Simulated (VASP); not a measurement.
A run of VASP 6.6.1 is set up as follows.

The input POSCAR:

```
CeO2
1.0
    0.0000000000      2.7186832541      2.7186832541
    2.7186832541      0.0000000000      2.7186832541
    2.7186832541      2.7186832541      0.0000000000
Ce O
1 2
Direct
    0.0000000000      0.0000000000      0.0000000000
    0.2500000000      0.2500000000      0.2500000000
    0.7500000000      0.7500000000      0.7500000000
```

File INCAR.step1:

```
ALGO = Normal
EDIFF = 1E-4
ENCUT = 520
GGA = PE
ISMEAR = 0
LASPH = T
LCHARG = F
LREAL = F
LWAVE = T
NBANDS = 19
NELM = 80
PREC = Accurate
SIGMA = 0.05
```

File INCAR.step2:

```
ALGO = Normal
EDIFF = 1E-7
ENCUT = 520
ISIF = 2
ISMEAR = 0
ISTART = 1
LASPH = T
LCHARG = T
LELF = T
LMIXTAU = T
LREAL = F
LVHAR = T
LWAVE = F
METAGGA = R2SCAN
NBANDS = 19
NELM = 80
PREC = Accurate
SIGMA = 0.05
```

Contents of KPOINTS:

```
k-points
0
Gamma
  8 8 8
```

Potentials or basis: VASP PAW PBE potentials, release 64 (Ce, O).

The run is started by

```bash
$ cat potpaw_PBE.64/Ce/POTCAR potpaw_PBE.64/O/POTCAR > POTCAR
$ cp INCAR.step1 INCAR
$ mpirun -np 1 vasp_std > vasp.out
$ cp INCAR.step2 INCAR
$ mpirun -np 1 vasp_std > vasp.out
```

**Question.** What does it give for the band gap on the k mesh?

**Answer.** 2.16 eV (least direct gap 2.29 eV).

**Question.** Predict the pressure.

**Answer.** -0.2 GPa.

Caveat: the PAW data sets were made with another functional, which shifts forces and pressure a little; spin-orbit coupling is left out, which moves the levels of the heavy elements. A k mesh can miss the band edges.

Time and hardware: the r2SCAN single point behind this (3 atoms in its input) needed 91 s of wall time on one MPI rank of AMD EPYC 9R45 (Zen 5). The host was shared with other jobs.
